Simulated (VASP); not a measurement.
# CuHg7Te8 (F-43m) in VASP: a series of runs

Runs on CuHg7Te8. Level: PBEsol+U. Tasks: single point, relaxation of the atoms.

Everything below comes from runs of VASP 6.6.1. Logs are shortened: lines on timing, memory, paths and dates and some standing lists are left out, and cuts for length are marked.

## (1) The cell of the first run

It takes space group F-43m (No. 216, cubic). The conventional cell has a = 12.906 Å, b = 12.906 Å, c = 12.906 Å, α = 90.00°, β = 90.00°, γ = 90.00°. Cu (site symmetry -43m) has 4 Te at 2.61 Å within 3.4 Å. Hg (site symmetry 2mm) has 4 Te at 2.81 to 2.84 Å within 3.7 Å. Hg (site symmetry -43m) has 4 Te at 2.81 Å within 3.7 Å. Within 3.4 Å of Te (site symmetry 3m) lie 1 Cu at 2.61 Å and 3 Hg at 2.81 Å. Te (site symmetry 3m) has 4 Hg at 2.81 to 2.84 Å within 3.7 Å.

## (2) Single point, PBEsol+U, collinear spin

INCAR reads:

```
SYSTEM = CuHg7Te8
PREC     = Accurate       ! precision mode
ENCUT    = 520            ! plane-wave cutoff, eV
EDIFF    = 1E-7           ! SCF threshold, eV
ISMEAR   = 0              ! smearing method
SIGMA    = 0.05           ! smearing width, eV
LREAL    = Auto         
LASPH    = .TRUE.         ! aspherical terms in the spheres
NELM     = 150            ! most SCF steps
ALGO     = Normal         ! electronic algorithm
ISIF     = 2              ! what is computed and relaxed
LWAVE    = .FALSE.        ! write WAVECAR
LCHARG   = .FALSE.        ! write CHGCAR
ISPIN    = 2              ! spin polarisation
MAGMOM   = 1 0 0 0 0 0 0 0 0 0 0 0 0 0 0 0 ! initial moments
LORBIT   = 11             ! projections on sites
LMAXMIX  = 4              ! l up to which the mixer works
LDAU     = .TRUE.         ! DFT+U
LDAUTYPE = 2            
LDAUL    = 2 -1 -1        ! shell
LDAUU    = 5 0 0          ! U, eV
LDAUJ    = 0 0 0        
LDAUPRINT= 1            
GGA      = PS             ! functional
NBANDS   = 90             ! bands
LUSENCCL = .FALSE.
```

KPOINTS reads:

```
Automatic mesh
0
G
  3 3 3
  0 0 0
```

POSCAR reads:

```
CuHg7Te8
1.0
    0.0000000000      6.4530000000      6.4530000000
    6.4530000000      0.0000000000      6.4530000000
    6.4530000000      6.4530000000      0.0000000000
Cu Hg Te
1 7 8
Direct
    0.0000000000      0.0000000000      0.0000000000
    0.0071346836      0.0071346836      0.4928653164
    0.0071346836      0.4928653164      0.0071346836
    0.0071346836      0.4928653164      0.4928653164
    0.4928653164      0.0071346836      0.0071346836
    0.4928653164      0.0071346836      0.4928653164
    0.4928653164      0.4928653164      0.0071346836
    0.5000000000      0.5000000000      0.5000000000
    0.1166602840      0.1166602840      0.1166602840
    0.1166602840      0.1166602840      0.6500191480
    0.1166602840      0.6500191480      0.1166602840
    0.1225438790      0.6258187070      0.6258187070
    0.6500191480      0.1166602840      0.1166602840
    0.6258187070      0.1225438790      0.6258187070
    0.6258187070      0.6258187070      0.1225438790
    0.6258187070      0.6258187070      0.6258187070
```

Potentials or basis: VASP PAW PBE potentials, release 64 (Cu, Hg, Te).

On the command line:

```
> cat potpaw_PBE.64/Cu/POTCAR potpaw_PBE.64/Hg/POTCAR potpaw_PBE.64/Te/POTCAR > POTCAR
> mpirun -np 1 vasp_std > vasp.out
```

OUTCAR:

```text
SYSTEM = CuHg7Te8
   PREC = Accurate
   ENCUT = 520
   EDIFF = 1E-7
   ISMEAR = 0
   LREAL = Auto
   LASPH = .TRUE.
   NELM = 150
   ISIF = 2
   ISPIN = 2
   LORBIT = 11
   GGA = PS

 ion  position               nearest neighbor table
   1  0.000  0.000  0.000-   9 2.61  10 2.61  11 2.61  13 2.61
   2  0.007  0.007  0.493-  10 2.81   9 2.81  12 2.84  14 2.84
   3  0.007  0.493  0.007-  11 2.81   9 2.81  12 2.84  15 2.84
   4  0.007  0.493  0.493-  10 2.81  11 2.81  12 2.84  16 2.84
   5  0.493  0.007  0.007-  13 2.81   9 2.81  14 2.84  15 2.84
   6  0.493  0.007  0.493-  10 2.81  13 2.81  14 2.84  16 2.84
[... 8 lines left out ...]
  15  0.626  0.626  0.123-   8 2.81   5 2.84   7 2.84   3 2.84
  16  0.626  0.626  0.626-   8 2.81   6 2.84   7 2.84   4 2.84

  LATTYP: Found a face centered cubic cell.
 ALAT       =    12.9060000000

  Lattice vectors:

 A1 = (   0.0000000000,   6.4530000000,   6.4530000000)
 A2 = (   6.4530000000,   0.0000000000,   6.4530000000)
 A3 = (   6.4530000000,   6.4530000000,   0.0000000000)

Analysis of symmetry for initial positions (statically):
=====================================================================
 Subroutine PRICEL returns:
 Original cell was already a primitive cell.

 Routine SETGRP: Setting up the symmetry group for a
 face centered cubic supercell.

 Subroutine GETGRP returns: Found 24 space group operations
 (whereof 24 operations were pure point group operations)
 out of a pool of 48 trial point group operations.

The static configuration has the point symmetry T_d .

Analysis of symmetry for dynamics (positions and initial velocities):
=====================================================================
 Subroutine PRICEL returns:
 Original cell was already a primitive cell.

 Routine SETGRP: Setting up the symmetry group for a
 face centered cubic supercell.

 Subroutine GETGRP returns: Found 24 space group operations
 (whereof 24 operations were pure point group operations)
 out of a pool of 48 trial point group operations.

The dynamic configuration has the point symmetry T_d .

Analysis of structural, dynamic, and magnetic symmetry:
=====================================================================
 Subroutine PRICEL returns:
 Original cell was already a primitive cell.

 Routine SETGRP: Setting up the symmetry group for a
 face centered cubic supercell.

 Subroutine GETGRP returns: Found 24 space group operations
 (whereof 24 operations were pure point group operations)
 out of a pool of 48 trial point group operations.

The overall configuration has the point symmetry T_d .

 Subroutine INISYM returns: Found 24 space group operations
 (whereof 24 operations are pure point group operations),
 and found     1 'primitive' translations

----------------------------------------------------------------------------------------

                                     Primitive cell

  volume of cell :     537.4214

  direct lattice vectors                    reciprocal lattice vectors
     0.000000000  6.453000000  6.453000000    -0.077483341  0.077483341  0.077483341
     6.453000000  0.000000000  6.453000000     0.077483341 -0.077483341  0.077483341
     6.453000000  6.453000000  0.000000000     0.077483341  0.077483341 -0.077483341

  length of vectors
     9.125920118  9.125920118  9.125920118     0.134205083  0.134205083  0.134205083

  position of ions in fractional coordinates (direct lattice)
     0.000000000  0.000000000  0.000000000
     0.007134684  0.007134684  0.492865316
     0.007134684  0.492865316  0.007134684
     0.007134684  0.492865316  0.492865316
     0.492865316  0.007134684  0.007134684
     0.492865316  0.007134684  0.492865316
[... 8 lines left out ...]
     0.625818707  0.625818707  0.122543879
     0.625818707  0.625818707  0.625818707

  ion indices of the primitive-cell ions
   primitive index   ion index
                 1           1
                 2           2
[... 99 lines left out ...]
   LRPA    =     F    only Hartree local field effects (RPA)
 spin polarized calculation
 Gauss-broadening in eV      SIGMA  =   0.05
  energy-cutoff  :      520.00
  volume of cell :      537.42
 maximum number of plane-waves:     14489
 NGX is ok and might be reduce to    70

 number of electron     142.9999980 magnetization      -0.0000061

atom =   1  type =  1  l = 2

 onsite density matrix

spin component  1

  0.9402 -0.0000  0.0000 -0.0000 -0.0000
 -0.0000  0.9402 -0.0000  0.0000 -0.0000
  0.0000 -0.0000  0.9435  0.0000 -0.0000
 -0.0000  0.0000  0.0000  0.9402  0.0000
 -0.0000 -0.0000 -0.0000  0.0000  0.9435

spin component  2

  0.9402 -0.0000  0.0000 -0.0000 -0.0000
 -0.0000  0.9402 -0.0000  0.0000 -0.0000
  0.0000 -0.0000  0.9435  0.0000 -0.0000
 -0.0000  0.0000  0.0000  0.9402  0.0000
 -0.0000 -0.0000 -0.0000  0.0000  0.9435

 occupancies and eigenvectors

  o =  0.9402  v =  0.0000  0.5404 -0.0000 -0.8414  0.0000  0.0000  0.0000  0.0000  0.0000  0.0000      0.0000  0.0000  0.0000  0.0000 -0.0000  0.0000  0.0000  0.0000  0.0000  0.0000
  o =  0.9402  v =  1.0000  0.0000  0.0000  0.0000  0.0000  0.0000  0.0000  0.0000  0.0000  0.0000      0.0000  0.0000  0.0000  0.0000  0.0000  0.0000  0.0000  0.0000  0.0000  0.0000
  o =  0.9402  v = -0.0000  0.8414  0.0000  0.5404 -0.0000 -0.0000 -0.0000 -0.0000 -0.0000 -0.0000      0.0000 -0.0000  0.0000  0.0000  0.0000  0.0000  0.0000  0.0000  0.0000  0.0000
  o =  0.9402  v =  0.0000  0.0000  0.0000  0.0000  0.0000  0.0000 -0.9681 -0.0000 -0.2506  0.0000      0.0000  0.0000  0.0000  0.0000  0.0000  0.0000  0.0000  0.0000  0.0000  0.0000
  o =  0.9402  v =  0.0000  0.0000  0.0000  0.0000  0.0000  0.0000  0.2506 -0.0000 -0.9681  0.0000      0.0000  0.0000  0.0000  0.0000  0.0000  0.0000  0.0000  0.0000  0.0000  0.0000
  o =  0.9402  v =  0.0000  0.0000  0.0000  0.0000  0.0000  1.0000  0.0000  0.0000  0.0000  0.0000      0.0000  0.0000  0.0000  0.0000  0.0000  0.0000  0.0000  0.0000  0.0000  0.0000
  o =  0.9435  v =  0.0000  0.0000 -1.0000  0.0000  0.0001  0.0000  0.0000  0.0000  0.0000  0.0000      0.0000  0.0000  0.0000  0.0000  0.0000  0.0000  0.0000  0.0000  0.0000  0.0000
  o =  0.9435  v =  0.0000 -0.0000  0.0001  0.0000  1.0000  0.0000  0.0000  0.0000  0.0000  0.0000      0.0000  0.0000  0.0000  0.0000  0.0000  0.0000  0.0000  0.0000  0.0000  0.0000
  o =  0.9435  v =  0.0000  0.0000  0.0000  0.0000  0.0000  0.0000 -0.0000  1.0000 -0.0000 -0.0003      0.0000  0.0000  0.0000  0.0000  0.0000  0.0000  0.0000  0.0000  0.0000  0.0000
  o =  0.9435  v =  0.0000  0.0000  0.0000  0.0000  0.0000  0.0000  0.0000  0.0003  0.0000  1.0000      0.0000  0.0000  0.0000  0.0000  0.0000  0.0000  0.0000  0.0000  0.0000  0.0000

 number of electron     142.9999980 magnetization       0.0000151

 Free energy of the ion-electron system (eV)
  ---------------------------------------------------
  ext. energy  EPLUGINS =         0.00000000
  ---------------------------------------------------
  free energy    TOTEN  =       -36.66310616 eV

  energy without entropy =      -36.64895414  energy(sigma->0) =      -36.65603015

 E-fermi :   2.6477     XC(G=0):  -8.8932

 val. band max:        2.5173759589   @ k =  -0.3333   0.3333   0.0000
 cond. band min:       2.6681251419   @ k =   0.3333   0.0000   0.0000
 fundamental gap:      0.1507491829
 Fermi energy:         2.6476590051

 spin component 1

 k-point     1 :       0.0000    0.0000    0.0000
  band No.  band energies     occupation
      1      -9.0048      1.00000
      2      -8.4411      1.00000
      3      -8.4116      1.00000
      4      -8.4116      1.00000
      5      -8.4116      1.00000
      6      -8.2145      1.00000
[... 333 lines left out ...]
     82       6.7148      0.00000
     83       6.8538      0.00000
 Fermi energy:         2.6476590051

 spin component 2

 k-point     1 :       0.0000    0.0000    0.0000
  band No.  band energies     occupation
      1      -9.0048      1.00000
      2      -8.4411      1.00000
      3      -8.4116      1.00000
      4      -8.4116      1.00000
      5      -8.4116      1.00000
      6      -8.2145      1.00000
[... 333 lines left out ...]
     82       6.7148      0.00000
     83       6.8538      0.00000
 [bands above 83 left out]

------------------------ aborting loop because EDIFF is reached ----------------------------------------

  FORCE on cell =-STRESS in cart. coord.  units (eV):
  Direction    XX          YY          ZZ          XY          YZ          ZX
  --------------------------------------------------------------------------------------
  -------------------------------------------------------------------------------------
  Total       -2.8038146     -2.8038146     -2.8038146      0.0000000     -0.0000000      0.0000000
  in kB       -8.3588182     -8.3588182     -8.3588182      0.0000000     -0.0000000      0.0000000
  external PRESSURE =      -8.3588182 kB  Pullay stress =       0.0000000 kB

 VOLUME and BASIS-vectors are now :
 -----------------------------------------------------------------------------
  energy-cutoff  :      520.00
  volume of cell :      537.42
      direct lattice vectors                 reciprocal lattice vectors
     0.000000000  6.453000000  6.453000000    -0.077483341  0.077483341  0.077483341
     6.453000000  0.000000000  6.453000000     0.077483341 -0.077483341  0.077483341
     6.453000000  6.453000000  0.000000000     0.077483341  0.077483341 -0.077483341

 POSITION                                       TOTAL-FORCE (eV/Angst)
 -----------------------------------------------------------------------------------
      0.00000      0.00000      0.00000        -0.000000     -0.000000      0.000000
      3.22650      3.22650      0.09208        -0.000000     -0.000000     -0.008418
      3.22650      0.09208      3.22650        -0.000000     -0.008418      0.000000
      6.36092      3.22650      3.22650         0.008418     -0.000000      0.000000
      0.09208      3.22650      3.22650        -0.008418     -0.000000      0.000000
      3.22650      6.36092      3.22650        -0.000000      0.008418      0.000000
[... 8 lines left out ...]
      4.82918      4.82918      8.07682        -0.001052     -0.001052      0.001052
      8.07682      8.07682      8.07682         0.001052      0.001052      0.001052
 -----------------------------------------------------------------------------------
    total drift:                               -0.000000     -0.000000     -0.000000

  FREE ENERGIE OF THE ION-ELECTRON SYSTEM (eV)
  ---------------------------------------------------
  free  energy   TOTEN  =       -36.6631061633 eV

  energy  without entropy=      -36.6489541383  energy(sigma->0) =      -36.65603015

 total charge

# of ion       s       p       d       tot
------------------------------------------
    1        0.365   0.289   9.393  10.047
    2        0.752   0.399   9.344  10.495
    3        0.752   0.399   9.344  10.495
    4        0.752   0.399   9.344  10.495
    5        0.752   0.399   9.344  10.495
    6        0.752   0.399   9.344  10.495
[... 8 lines left out ...]
   15        1.376   1.945   0.030   3.351
   16        1.376   1.945   0.030   3.351
--------------------------------------------------
tot         16.614  18.658  75.054 110.326

 magnetization (x)

# of ion       s       p       d       tot
------------------------------------------
    1        0.000  -0.000  -0.000  -0.000
    2       -0.000  -0.000  -0.000  -0.000
    3       -0.000  -0.000  -0.000  -0.000
    4       -0.000  -0.000  -0.000  -0.000
    5       -0.000  -0.000  -0.000  -0.000
    6       -0.000  -0.000  -0.000  -0.000
[... 8 lines left out ...]
   15        0.000   0.000   0.000   0.000
   16        0.000   0.000   0.000   0.000
--------------------------------------------------
tot         -0.000   0.000  -0.000  -0.000
```

Wall time 73 s (1 × NVIDIA H100 80GB with 1 thread of Intel Xeon 8481C, shared host); peak memory 1.7 GiB.

Results:

- Free energy: -36.6631 eV
- Pressure: -0.8 GPa
- Largest force: 0.069 eV/Å
- Net moment: 0.00 μB per cell
- Valence electrons inside the program's atomic spheres: Cu 10.05; Hg 10.49, 10.51 (each value once); Te 3.35

Forces on the atoms (eV/Å):
```
Cu   0.000  0.000  0.000
Hg   0.000  0.000 -0.008
Hg   0.000 -0.008  0.000
Hg   0.008  0.000  0.000
Hg  -0.008  0.000  0.000
Hg   0.000  0.008  0.000
Hg   0.000  0.000  0.008
Hg   0.000  0.000  0.000
Te  -0.040 -0.040 -0.040
Te   0.040  0.040 -0.040
Te   0.040 -0.040  0.040
Te   0.001 -0.001 -0.001
Te  -0.040  0.040  0.040
Te  -0.001  0.001 -0.001
Te  -0.001 -0.001  0.001
Te   0.001  0.001  0.001
```

Levels at points of the mesh, in eV from the Fermi level:
Spin up:
| k point | band 68 | band 69 | band 70 | band 71 | band 72 | band 73 | band 74 | band 75 |
| --- | --- | --- | --- | --- | --- | --- | --- | --- |
| (0.00, 0.00, 0.00) | -0.57 | -0.57 | -0.27 | 0.25 | 0.25 | 0.25 | 0.92 | 0.92 |
Spin down:
```csv
k point,band 68,band 69,band 70,band 71,band 72,band 73,band 74,band 75
"(0.00, 0.00, 0.00)",-0.57,-0.57,-0.27,0.25,0.25,0.25,0.92,0.92
```

Eigenvalues of the final occupation matrices:
```tsv
site	spin	trace	eigenvalues
site 1 d	1	4.71	0.94 0.94 0.94 0.94 0.94
site 1 d	2	4.71	0.94 0.94 0.94 0.94 0.94
```

Caveat: the PAW data sets were made with another functional, which shifts forces and pressure a little; spin-orbit coupling is left out, which moves the levels of the heavy elements; the U is typed as a test and isn't derived for this compound.

(Continued in part 2 of 2.)
